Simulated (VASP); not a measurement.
Here is a VASP 6.6.1 calculation.

The input INCAR:

```
SYSTEM = Li
  PREC = Accurate
  ENCUT = 750
  EDIFF = 1E-6
  ISMEAR = 1
  SIGMA = 0.05
  LREAL = .False.
  LASPH = .True.
  NELM = 120
  ALGO = Normal
  ISIF = 2
  LWAVE = .False.
  LCHARG = .False.
  GGA = CA
  NBANDS = 12
  GGA_COMPAT = .False.
```

KPOINTS

```
regular mesh
0
Gamma
  8 8 8
  0 0 0
```

POSCAR

```
Li
1.0
   -2.1091250000      2.1091250000      3.6685840000
    2.1091250000     -2.1091250000      3.6685840000
    2.1091250000      2.1091250000     -3.6685840000
Li
3
Direct
    0.2500000000      0.7500000000      0.5000000000
    0.7500000000      0.2500000000      0.5000000000
    0.5000000000      0.5000000000      0.0000000000
```

Potentials or basis: VASP PAW LDA potentials, release 64 (Li_sv).

Command:

```bash
$ cat potpaw_LDA.64/Li_sv/POTCAR > POTCAR
$ mpirun -np 1 vasp_std > vasp.out
```

(1) Estimate the pressure.

(2) Predict the band gap on the k mesh.

Answers

(1) 0.4 GPa.

(2) zero (an odd number of electrons rules out a gap without spin polarisation).

The LDA single point behind this (3 atoms in its input) took 2.5 min (wall time) on one MPI rank of Intel Xeon (Emerald Rapids). The host was shared with other jobs.
